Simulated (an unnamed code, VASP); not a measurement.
# Zn2S: VASP beside the unnamed code

```
Zn S
1.0
     4.25332    0.00000    0.00000
    -2.12666    3.68349    0.00000
     0.00000    0.00000    3.05016
Zn S
2 1
Direct
  0.33333 0.66667 0.47830
  0.66667 0.33333 0.52170
  0.00000 0.00000 0.00000
```

Alike in both runs: task single point; functional PBE; k mesh 6 × 6 × 6; occupations gaussian, width 0.1 eV; no spin polarisation.

```csv
,VASP,unnamed code
version,VASP 6.6.1,unnamed code
potentials or method,"VASP PAW PBE potentials, release 64 (Zn, S), cutoff 500 eV","scalar-relativistic, plane waves, PAW"
valence electrons in the cell,30,30
```

|  | VASP | unnamed code | unnamed code less VASP |
| --- | --- | --- | --- |
| gap on the k mesh at the Fermi level (eV) | none | none | - |
| pressure (GPa) | 7.4 | 7.2 | -0.22 |
| traceless stress, the component that is largest in VASP (GPa) | 3.83 | 3.92 | +0.091 |
| rms of the force components (eV/Å) | 0.075 | 0.074 | -0.0009 |

Atom by atom the forces differ by 0.001 eV/Å (rms over components). A gap of «none» marks a metal or a gap that the smearing closes.

How long it took:

|  | VASP | unnamed code |
| --- | --- | --- |
| wall time | not given | 1.6 s |
| run on | 1 core | 1 thread |
| processor | Intel Xeon 8259CL | Arm Neoverse V2 |
| launch command | `mpirun -np 1 vasp_std > vasp.out` | `dft run input.yaml --threads 1 --pin off --max-ram 2560MiB --backend cpu --events-out ev --progress --plain --runs-dir out` |

Each time is that of a single run on a host shared with other jobs, which can slow it. A time includes anything else that the run computed. The unnamed code was a development build. These times show the scale of the cost.
